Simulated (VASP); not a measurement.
Here is a VASP 6.6.1 calculation.

POSCAR

```
GaAs
1.0
    0.0000000000      2.8298428132      2.8298428132
    2.8298428132      0.0000000000      2.8298428132
    2.8298428132      2.8298428132      0.0000000000
Ga As
1 1
Direct
    0.0000000000      0.0000000000      0.0000000000
    0.2500000000      0.2500000000      0.2500000000
```

Contents of INCAR.step1:

```
ALGO = Normal
EDIFF = 1E-5
ENCUT = 550
GGA = PE
GGA_COMPAT = F
ISMEAR = 0
LASPH = T
LCHARG = F
LREAL = F
LWAVE = T
NBANDS = 16
NELM = 120
PREC = Accurate
SIGMA = 0.02
```

INCAR.step2

```
ALGO = Normal
EDIFF = 1E-6
ENCUT = 550
GGA_COMPAT = F
ISIF = 2
ISMEAR = 0
ISTART = 1
LASPH = T
LCHARG = T
LELF = T
LMIXTAU = T
LREAL = F
LVHAR = T
LWAVE = F
METAGGA = R2SCAN
NBANDS = 16
NELM = 120
PREC = Accurate
SIGMA = 0.02
```

Contents of KPOINTS:

```
k-points
0
Gamma
  12 12 12
```

Potentials or basis: VASP PAW PBE potentials, release 64 (Ga_d, As).

Command:

```bash
$ cat potpaw_PBE.64/Ga_d/POTCAR potpaw_PBE.64/As/POTCAR > POTCAR
$ cp INCAR.step1 INCAR
$ mpirun -np 1 vasp_std > vasp.out
$ cp INCAR.step2 INCAR
$ mpirun -np 1 vasp_std > vasp.out
```

(1) What does it give for the band gap on the k mesh?

(2) Estimate the pressure.

Results:

(1) 0.97 eV.

(2) 0.4 GPa.

Caveat: the PAW data sets were made with another functional, which shifts forces and pressure a little.

Time and hardware: the r2SCAN single point behind this (2 atoms in its input) took 3.9 min of wall time on one MPI rank of Intel Xeon (Emerald Rapids). The host was shared with other jobs, which can slow a run.
